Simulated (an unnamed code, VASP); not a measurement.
**SiNi2 in VASP and in the unnamed code**

```xyz
12
Lattice="4.8726 0.0000 0.0000 0.0000 3.6642 0.0000 0.0000 0.0000 6.9393" Properties=species:S:1:pos:R:3 pbc="T T T"
Si    1.4205    2.7481    4.2553
Si    3.4521    0.9160    2.6840
Si    1.0158    0.9160    0.7856
Si    3.8568    2.7481    6.1536
Ni    4.6678    2.7481    1.4393
Ni    0.2048    0.9160    5.5000
Ni    2.6411    0.9160    4.9089
Ni    2.2315    2.7481    2.0304
Ni    4.0378    2.7481    3.8884
Ni    0.8348    0.9160    3.0509
Ni    3.2711    0.9160    0.4188
Ni    1.6015    2.7481    6.5205
```

Alike in both runs: functional LDA; k mesh 10 × 12 × 6; occupations gaussian, width 0.1 eV; no spin polarisation.

The unnamed code relaxed the structure, and its values are those at the end. VASP's run is a single point on that final structure, the one shown.

|  | VASP | unnamed code |
| --- | --- | --- |
| version | VASP 6.6.1 | unnamed code |
| potentials or method | VASP PAW LDA potentials, release 64 (Si, Ni) | scalar-relativistic, plane waves, PAW |
| plane-wave cutoff (eV) | 520 | 420 |
| valence electrons in the cell | 96 | 160 |

```csv
,VASP,unnamed code,unnamed code less VASP
gap on the k mesh at the Fermi level (eV),none,none,-
pressure (GPa),0.4,0.0,-0.41
rms of the force components (eV/Å),0.008,0.000,-0.0081
```

The unnamed code warns that its potentials were made for another functional, while VASP's fit it. LDA's correlation is that of Perdew and Zunger in VASP and of Perdew and Wang (1992) in the unnamed code. A gap of «none» marks a metal or a gap that the smearing closes. VASP's potentials hold 96 valence electrons a cell and the unnamed code's 160, so a difference there can come from the potentials and not from the codes.

Time and hardware:

- unnamed code: 260 s of wall time on 8 threads of an Arm Neoverse N1, started by `dft run input.yaml --threads 8 --pin off --max-ram 16384MiB --backend cpu --events-out ev --progress --plain --runs-dir out`.

Each time is that of a single run on a host shared with other jobs, which can slow it. The unnamed code's time covers its whole relaxation, of 7 steps. The unnamed code was a development build. These times show the scale of the cost.
